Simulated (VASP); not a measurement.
Here is a VASP 6.6.1 calculation.

The input INCAR:

```
SYSTEM = Hf4C
PREC = Accurate
ENCUT = 600
EDIFF = 1E-6
ISMEAR = 0
SIGMA = 0.2
LREAL = .FALSE.
LASPH = .TRUE.
NELM = 120
ALGO = Normal
ISIF = 2
LWAVE = .FALSE.
LCHARG = .TRUE.
GGA = PE
LELF = .TRUE.
LVHAR = .TRUE.
NBANDS = 30
GGA_COMPAT = .FALSE.
```

Contents of KPOINTS:

```
Automatic mesh
0
G
  5 5 5
  0 0 0
```

Contents of POSCAR:

```
Hf4C
1.0
   -1.7968691904      1.7968691904      7.9459749791
    1.7968691904     -1.7968691904      7.9459749791
    1.7968691904      1.7968691904     -7.9459749791
Hf C
4 1
Direct
    0.7500000000      0.2500000000      0.5000000000
    0.4159916798      0.4159916798      0.0000000000
    0.5840083202      0.5840083202      0.0000000000
    0.2500000000      0.7500000000      0.5000000000
    0.0000000000      0.0000000000      0.0000000000
```

Potentials or basis: VASP PAW PBE potentials, release 64 (Hf_pv, C).

The run is started by

```console
$ cat potpaw_PBE.64/Hf_pv/POTCAR potpaw_PBE.64/C/POTCAR > POTCAR
$ mpirun -np 1 vasp_std > vasp.out
```

(1) Predict the band gap on the k mesh.

(2) Estimate the largest force.

(3) Estimate the pressure.

## Answers

(1) zero (band 22 reaches 4.54 eV, above the bottom of band 23 at 3.83 eV).

(2) 0.061 eV/Å.

(3) -0.8 GPa.

Caveat: the k points lie up to 0.49 Å⁻¹ apart; spin-orbit coupling is left out, which moves the levels of the heavy elements.

The PBE single point behind this (5 atoms in its input) took 3 min (wall time) on one MPI rank of Intel Xeon 6975P-C (Granite Rapids). The host was shared with other jobs.
